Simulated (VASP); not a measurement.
Set up this calculation in VASP 6.6.1, as the native input.

```
Task                   : single point
Functional             : PBEsol
Potentials or basis    : VASP PAW PBE potentials, release 64 (P)
Cutoff                 : 520 eV
k mesh                 : 6 × 6 × 6
Occupations            : gaussian, width 0.1 eV
Spin                   : no spin polarisation
Dipole correction      : no
Further INCAR settings : ALGO = Normal; EDIFF = 1e-06; NBANDS = 14
```

The structure of P lies in POSCAR:

```
P
1.0
    4.4676086225      0.0000000000      0.0000000000
   -2.2338043112      3.8690625612      0.0000000000
    0.0000000000      0.0000000000      2.4368351769
P
3
Direct
    0.0000000000      0.0000000000      0.0000000000
    0.3333333333      0.6666666667      0.5000000000
    0.6666666667      0.3333333333      0.5000000000
```

This isn't the form of P at room conditions, which is orthorhombic.

These files were run (other wordings do the same):

INCAR

```
  ALGO = Normal
  EDIFF = 1E-6
  ENCUT = 520
  GGA = PS
  ISIF = 2
  ISMEAR = 0
  LASPH = True
  LCHARG = False
  LREAL = False
  LWAVE = False
  NBANDS = 14
  NELM = 60
  PREC = Accurate
  SIGMA = 0.1
```

KPOINTS

```
k-points
0
Gamma
  6 6 6
```

Potentials or basis: VASP PAW PBE potentials, release 64 (P).

The run is started by

```bash
$ cat potpaw_PBE.64/P/POTCAR > POTCAR
$ mpirun -np 1 vasp_std > vasp.out
```

Results of the run:

- Pressure: 0.2 GPa
- Band gap on the k mesh: zero (an odd number of electrons rules out a gap without spin polarisation)

Caveat: the k points lie up to 0.43 Å⁻¹ apart, too coarse for converged energies and pressures of a metal; the PAW data sets were made with another functional, which shifts forces and pressure a little; an odd number of electrons without spin polarisation forces a metal; a magnetic or distorted state may lie lower.

Run time: 8.8 s on 1 thread of Intel Xeon 8481C, with other jobs on the host, peak memory 0.15 GiB.
